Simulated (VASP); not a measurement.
# AlSi2N (Pmmm) in VASP: single point with PBE

Aim: the single point of AlSi2N with PBE.

Everything below comes from runs of VASP 6.6.1. Logs are shortened: lines on timing, memory, paths and dates and some standing lists are left out, and cuts for length are marked.

## 1. The cell of the first run

Symmetry: Pmmm, No. 47, orthorhombic system. Conventional cell: a = 3.479 Å, b = 4.651 Å, c = 4.787 Å, α = 90.00°, β = 90.00°, γ = 90.00°. Within 2.3 Å of Al (site symmetry mmm) lie 2 N at 1.74 Å. Within 3.2 Å of Si (site symmetry mm2) lie 2 Si at 2.33 to 2.46 Å and 2 N at 2.60 Å and 4 Al at 3.13 Å. Within 2.3 Å of N (site symmetry mmm) lie 2 Al at 1.74 Å.

The cell was generated, and may not be a known phase.

## 2. Single point, PBE

Contents of INCAR:

```
PREC     = Accurate       # precision mode
ENCUT    = 600            # plane-wave cutoff, eV
EDIFF    = 1E-6           # SCF threshold, eV
ISMEAR   = 0              # smearing method
SIGMA    = 0.2            # smearing width, eV
LREAL    = False          # projectors in reciprocal space
LASPH    = True           # aspherical terms in the spheres
NELM     = 120            # most SCF steps
ALGO     = Normal         # electronic algorithm
ISIF     = 2              # what is computed and relaxed
LWAVE    = False          # write WAVECAR
LCHARG   = True           # write CHGCAR
GGA      = PE             # functional
LELF     = True           # ELF
LVHAR    = True         
NBANDS   = 16             # bands
GGA_COMPAT= False
```

Contents of KPOINTS:

```
regular mesh
0
Gamma
  7 5 4
```

Contents of POSCAR:

```
AlSi2N
1.0
    3.4786364616      0.0000000000      0.0000000000
    0.0000000000      4.7870214134      0.0000000000
    0.0000000000      0.0000000000      4.6506170434
Al Si N
1 2 1
Direct
    0.5000000000      0.5000000000      0.0000000000
    0.0000000000      0.2569232115      0.5000000000
    0.0000000000      0.7430767885      0.5000000000
    0.0000000000      0.5000000000      0.0000000000
```

Potentials or basis: VASP PAW PBE potentials, release 64 (Al, Si, N).

Command:

```sh
> cat potpaw_PBE.64/Al/POTCAR potpaw_PBE.64/Si/POTCAR potpaw_PBE.64/N/POTCAR > POTCAR
> mpirun -np 1 vasp_std > vasp.out
```

OUTCAR:

```text
PREC = Accurate
   ENCUT = 600
   EDIFF = 1E-6
   ISMEAR = 0
   LREAL = False
   LASPH = True
   NELM = 120
   ISIF = 2
   GGA = PE

 ion  position               nearest neighbor table
   1  0.500  0.500  0.000-   4 1.74   4 1.74   2 3.13   2 3.13   3 3.13   2 3.13   3 3.13   3 3.13
                             2 3.13   3 3.13
   2  0.000  0.257  0.500-   3 2.33   3 2.46   1 3.13   1 3.13   1 3.13   1 3.13
   3  0.000  0.743  0.500-   2 2.33   2 2.46   1 3.13   1 3.13   1 3.13   1 3.13
   4  0.000  0.500  0.000-   1 1.74   1 1.74

  LATTYP: Found a simple orthorhombic cell.
 ALAT       =     3.4786364616
 B/A-ratio  =     1.3369080370
 C/A-ratio  =     1.3761200592

  Lattice vectors:

 A1 = (  -3.4786364616,   0.0000000000,   0.0000000000)
 A2 = (   0.0000000000,   0.0000000000,   4.6506170434)
 A3 = (   0.0000000000,   4.7870214134,   0.0000000000)

Analysis of symmetry for initial positions (statically):
=====================================================================
 Subroutine PRICEL returns:
 Original cell was already a primitive cell.

 Routine SETGRP: Setting up the symmetry group for a
 simple orthorhombic supercell.

 Subroutine GETGRP returns: Found  8 space group operations
 (whereof  8 operations were pure point group operations)
 out of a pool of  8 trial point group operations.

The static configuration has the point symmetry D_2h.

Analysis of symmetry for dynamics (positions and initial velocities):
=====================================================================
 Subroutine PRICEL returns:
 Original cell was already a primitive cell.

 Routine SETGRP: Setting up the symmetry group for a
 simple orthorhombic supercell.

 Subroutine GETGRP returns: Found  8 space group operations
 (whereof  8 operations were pure point group operations)
 out of a pool of  8 trial point group operations.

The dynamic configuration has the point symmetry D_2h.

 Subroutine INISYM returns: Found  8 space group operations
 (whereof  8 operations are pure point group operations),
 and found     1 'primitive' translations

----------------------------------------------------------------------------------------

                                     Primitive cell

  volume of cell :      77.4435

  direct lattice vectors                    reciprocal lattice vectors
     3.478636462  0.000000000  0.000000000     0.287468958  0.000000000  0.000000000
     0.000000000  4.787021413  0.000000000     0.000000000  0.208898167  0.000000000
     0.000000000  0.000000000  4.650617043     0.000000000  0.000000000  0.215025230

  length of vectors
     3.478636462  4.787021413  4.650617043     0.287468958  0.208898167  0.215025230

  position of ions in fractional coordinates (direct lattice)
     0.500000000  0.500000000  0.000000000
     0.000000000  0.256923212  0.500000000
     0.000000000  0.743076788  0.500000000
     0.000000000  0.500000000  0.000000000

  ion indices of the primitive-cell ions
   primitive index   ion index
                 1           1
                 2           2
                 3           3
                 4           4

----------------------------------------------------------------------------------------

 KPOINTS: regular mesh

Automatic generation of k-mesh.
 Grid dimensions read from file:
 generate k-points for:    7    5    4

 Generating k-lattice:

  Cartesian coordinates                     Fractional coordinates (reciprocal lattice)
     0.041066994  0.000000000  0.000000000     0.142857143  0.000000000  0.000000000
     0.000000000  0.041779633  0.000000000     0.000000000  0.200000000  0.000000000
     0.000000000  0.000000000  0.053756308     0.000000000  0.000000000  0.250000000

  Length of vectors
     0.041066994  0.041779633  0.053756308

  Shift w.r.t. Gamma in fractional coordinates (k-lattice)
     0.000000000  0.000000000  0.000000000

 Subroutine IBZKPT returns following result:
 ===========================================

 Found     36 irreducible k-points:

 Following reciprocal coordinates:
            Coordinates               Weight
  0.000000  0.000000  0.000000      1.000000
  0.142857  0.000000  0.000000      2.000000
  0.285714  0.000000  0.000000      2.000000
  0.428571  0.000000  0.000000      2.000000
  0.000000  0.200000  0.000000      2.000000
  0.142857  0.200000  0.000000      4.000000
[... 16 lines left out ...]
  0.285714  0.400000  0.250000      8.000000
  0.428571  0.400000  0.250000      8.000000
 [... further k-points ...]
   k-points           NKPTS =     36   k-points in BZ     NKDIM =     36   number of bands    NBANDS=     16
   number of dos      NEDOS =    301   number of ions     NIONS =      4
   total plane-waves  NPLWV =  44800
   dimension x,y,z NGX =    28 NGY =   40 NGZ =   40
   dimension x,y,z NGXF=    56 NGYF=   80 NGZF=   80
   ions per type =               1   2   1
   NGX,Y,Z   is equivalent  to a cutoff of  13.38, 13.89, 14.30 a.u.
   NGXF,Y,Z  is equivalent  to a cutoff of  26.76, 27.78, 28.60 a.u.
 SYSTEM =  unknown system
   PREC   = accura    normal or accurate (medium, high low for compatibility)
   ISTART =      0    job   : 0-new  1-cont  2-samecut
   ICHARG =      2    charge: 1-file 2-atom 10-const
   ISPIN  =      1    spin polarized calculation?
   LNONCOLLINEAR =      F non collinear calculations
   LSORBIT =      F    spin-orbit coupling
   LASPH  =      T    aspherical Exc in radial PAW
   ENCUT  =  600.0 eV  44.10 Ry    6.64 a.u.   6.95  9.56  9.29*2*pi/ulx,y,z
   NELM   =    120;   NELMIN=  2; NELMDL= -5     # of ELM steps
   EDIFF  = 0.1E-05   stopping-criterion for ELM
   LREAL  =      F    real-space projection
   EDIFFG = 0.1E-04   stopping-criterion for IOM
   NSW    =      0    number of steps for IOM
   IBRION =     -1    ionic relax: 0-MD 1-quasi-New 2-CG
   NFREE  =      0    steps in history (QN), initial steepest desc. (CG)
   ISIF   =      2    stress and relaxation
   ISYM   =      2    0-nonsym 1-usesym 2-fastsym
   POTIM  = 0.5000    time-step for ionic-motion
   TEBEG  =    0.0;   TEEND  =   0.0 temperature during run
   PSTRESS=    0.0 pullay stress
   NELECT =      16.0000    total number of electrons
   NUPDOWN=      -1.0000    fix difference up-down
   EMIN   =  10.00;   EMAX   =-10.00  energy-range for DOS
   EFERMI =   0.00;   METHOD = LEGACY
   ISMEAR =     0;   SIGMA  =   0.20  broadening in eV -4-tet -1-fermi 0-gaus
   EFERMI_NEDOS =   21; number of points for ismear=-14 and -15
   IALGO  =     38    algorithm
   IMIX   =      4    mixing-type and parameters
     AMIX     =   0.40;   BMIX     =  1.00
     AMIX_MAG =   1.60;   BMIX_MAG =  1.00
  volume/ion in A,a.u.               =      19.36       130.65
  Fermi-wavevector in a.u.,A,eV,Ry     =   0.967802  1.828881 12.743769  0.936641
  Thomas-Fermi vector in A             =   2.097718
   LORBIT       =      0    0 simple, 1 ext, 2 COOP (PROOUT), +10 PAW based schemes
   GGA     = PE    functional components
   LHFCALC =     F    Hartree Fock is set to
   AEXX    =    0.0000 exact exchange contribution
   IVDW    =     0    specifies the selected vdW correction
   LEPSILON=     F    determine dielectric tensor
   LRPA    =     F    only Hartree local field effects (RPA)
 non-spin polarized calculation
 Gauss-broadening in eV      SIGMA  =   0.20
  energy-cutoff  :      600.00
  volume of cell :       77.44
 maximum number of plane-waves:      2614
 NGX is ok and might be reduce to    28

 number of electron      16.0000000 magnetization

 Free energy of the ion-electron system (eV)
  ---------------------------------------------------
  ext. energy  EPLUGINS =         0.00000000
  ---------------------------------------------------
  free energy    TOTEN  =       -19.80907083 eV

  energy without entropy =      -19.76607968  energy(sigma->0) =      -19.78757526

 E-fermi :   4.8567     XC(G=0):  -9.0699

 val. band max:        4.8047707380   @ k =   0.1429   0.4000   0.5000
 cond. band min:       4.8671141173   @ k =   0.4286   0.2000   0.2500
 fundamental gap:      0.0623433793
 Fermi energy:         4.8567142382

 k-point     1 :       0.0000    0.0000    0.0000
  band No.  band energies     occupation
      1     -10.9506      2.00000
      2      -4.5878      2.00000
      3      -0.9986      2.00000
      4      -0.6731      2.00000
      5      -0.4372      2.00000
      6       0.8072      2.00000
[... 8 lines left out ...]
     15      11.1894      0.00000
     16      12.3671      0.00000

 k-point     2 :       0.1429    0.0000    0.0000
  band No.  band energies     occupation
      1     -10.8483      2.00000
      2      -4.4392      2.00000
      3      -1.0056      2.00000
      4      -0.8704      2.00000
      5      -0.5084      2.00000
      6       0.9455      2.00000
[... 8 lines left out ...]
     15      11.6684      0.00000
     16      11.9303      0.00000

 k-point     3 :       0.2857    0.0000    0.0000
  band No.  band energies     occupation
      1     -10.5985      2.00000
      2      -4.0443      2.00000
      3      -2.0977      2.00000
      4      -0.5442      2.00000
      5      -0.0713      2.00000
      6       1.2867      2.00000
[... 8 lines left out ...]
     15      11.0564      0.00000
     16      11.9636      0.00000

 k-point     4 :       0.4286    0.0000    0.0000
  band No.  band energies     occupation
      1     -10.3734      2.00000
      2      -3.5686      2.00000
      3      -2.9621      2.00000
      4      -0.2283      2.00000
      5       0.3905      2.00000
      6       1.6134      2.00000
[... 8 lines left out ...]
     15      10.4168      0.00000
     16      11.2840      0.00000

 k-point     5 :       0.0000    0.2000    0.0000
  band No.  band energies     occupation
      1     -10.9323      2.00000
      2      -4.4294      2.00000
      3      -1.7010      2.00000
      4      -0.9297      2.00000
      5      -0.4292      2.00000
      6       1.4022      2.00000
[... 8 lines left out ...]
     15      11.4829      0.00000
     16      12.8430      0.00000

 k-point     6 :       0.1429    0.2000    0.0000
  band No.  band energies     occupation
      1     -10.8308      2.00000
      2      -4.2782      2.00000
      3      -1.5601      2.00000
      4      -0.9535      2.00000
      5      -0.8036      2.00000
      6       1.5092      2.00000
[... 8 lines left out ...]
     15      11.4409      0.00000
     16      12.6900      0.00000
[... 267 lines left out ...]
 k-point    21 :       0.0000    0.4000    0.2500
  band No.  band energies     occupation
      1     -10.8189      2.00000
      2      -4.4474      2.00000
      3      -3.2218      2.00000
      4      -0.3764      2.00000
      5       0.5452      2.00000
      6       0.8883      2.00000
[... 8 lines left out ...]
     15      11.1706      0.00000
     16      12.1929      0.00000

 k-point    22 :       0.1429    0.4000    0.2500
  band No.  band energies     occupation
      1     -10.7213      2.00000
      2      -4.2872      2.00000
      3      -3.0541      2.00000
      4      -0.9429      2.00000
      5       0.6818      2.00000
      6       1.0785      2.00000
[... 8 lines left out ...]
     15      11.0857      0.00000
     16      12.1583      0.00000

 k-point    23 :       0.2857    0.4000    0.2500
  band No.  band energies     occupation
      1     -10.4842      2.00000
      2      -3.8621      2.00000
      3      -2.6104      2.00000
      4      -1.9644      2.00000
      5       1.0285      2.00000
      6       1.4238      2.00000
[... 8 lines left out ...]
     15      10.8024      0.00000
     16      12.3250      0.00000

 k-point    24 :       0.4286    0.4000    0.2500
  band No.  band energies     occupation
      1     -10.2719      2.00000
      2      -3.3922      2.00000
      3      -2.7237      2.00000
      4      -2.1274      2.00000
      5       1.3689      2.00000
      6       1.7097      2.00000
[... 8 lines left out ...]
     15      10.9807      0.00000
     16      12.5334      0.00000

 [... further k-points ...]

------------------------ aborting loop because EDIFF is reached ----------------------------------------

  FORCE on cell =-STRESS in cart. coord.  units (eV):
  Direction    XX          YY          ZZ          XY          YZ          ZX
  --------------------------------------------------------------------------------------
  -------------------------------------------------------------------------------------
  Total       -0.2418739     -0.1097119     -0.1843156      0.0000000      0.0000000      0.0000000
  in kB       -5.0039681     -2.2697575     -3.8131832      0.0000000      0.0000000      0.0000000
  external PRESSURE =      -3.6956363 kB  Pullay stress =       0.0000000 kB

 VOLUME and BASIS-vectors are now :
 -----------------------------------------------------------------------------
  energy-cutoff  :      600.00
  volume of cell :       77.44
      direct lattice vectors                 reciprocal lattice vectors
     3.478636462  0.000000000  0.000000000     0.287468958  0.000000000  0.000000000
     0.000000000  4.787021413  0.000000000     0.000000000  0.208898167  0.000000000
     0.000000000  0.000000000  4.650617043     0.000000000  0.000000000  0.215025230

 POSITION                                       TOTAL-FORCE (eV/Angst)
 -----------------------------------------------------------------------------------
      1.73932      2.39351      0.00000         0.000000      0.000000      0.000000
      0.00000      1.22990      2.32531         0.000000      0.024121      0.000000
      0.00000      3.55712      2.32531         0.000000     -0.024121     -0.000000
      0.00000      2.39351      0.00000         0.000000      0.000000      0.000000
 -----------------------------------------------------------------------------------
    total drift:                               -0.000000      0.000000      0.000000

  FREE ENERGIE OF THE ION-ELECTRON SYSTEM (eV)
  ---------------------------------------------------
  free  energy   TOTEN  =       -19.8090708347 eV

  energy  without entropy=      -19.7660796786  energy(sigma->0) =      -19.78757526
```

It took 38 s on 1 thread of Intel Xeon 8481C, shared host; peak memory 0.22 GiB.

What came out:

```
Free energy            : -19.8091 eV
Pressure               : -0.4 GPa
Largest force          : 0.024 eV/Å
Band gap on the k mesh : zero (bands 8 and 9 overlap by 1.94 eV)
```

Forces on the atoms (eV/Å):
```
Al   0.000  0.000  0.000
Si   0.000  0.024  0.000
Si   0.000 -0.024  0.000
N    0.000  0.000  0.000
```

Stress tensor (GPa, compression positive):
```
-0.50  0.00  0.00
 0.00 -0.23  0.00
 0.00  0.00 -0.38
```

The gap in the log of VASP goes by the Fermi energy; the results here count the filled bands.